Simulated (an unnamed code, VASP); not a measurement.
One calculation of WS2, two programs

```
CELL_PARAMETERS angstrom
3.22300 0.00000 0.00000
-1.61150 2.79120 0.00000
0.00000 0.00000 32.29109
ATOMIC_POSITIONS crystal
S 0.33333 0.66667 0.45374
S 0.33333 0.66667 0.54627
W 0.66667 0.33333 0.50001
```

Alike in both runs: task single point; functional PBE; dispersion D3(BJ); k mesh 12 × 12 × 1; occupations gaussian, width 0.02 eV; no spin polarisation.

|  | VASP | unnamed code |
| --- | --- | --- |
| version | VASP 6.6.1 | unnamed code |
| potentials or method | VASP PAW PBE potentials, release 64 (S, W_sv) | scalar-relativistic, plane waves, PAW |
| plane-wave cutoff (eV) | 520 | 420 |
| valence electrons in the cell | 26 | 26 |

```tsv
	VASP	unnamed code	unnamed code less VASP
gap on the k mesh at the Fermi level (eV)	1.09	1.08	-0.014
least direct gap on the mesh (eV)	1.52	1.52	-0.002
rms of the force components (eV/Å)	0.599	0.598	-0.0005
```

Neither program's run includes spin-orbit coupling.

Time and hardware:

- unnamed code: 10 s of wall time on 1 thread of an Arm Neoverse V2, started by `dft run input.yaml --threads 1 --pin off --max-ram 3072MiB --backend cpu --events-out ev --progress --plain --runs-dir out`.

Each time is that of a single run on a shared host, so it is rough. A run may also have computed things that aren't shown. The unnamed code was a development build. These times show the scale of the cost.
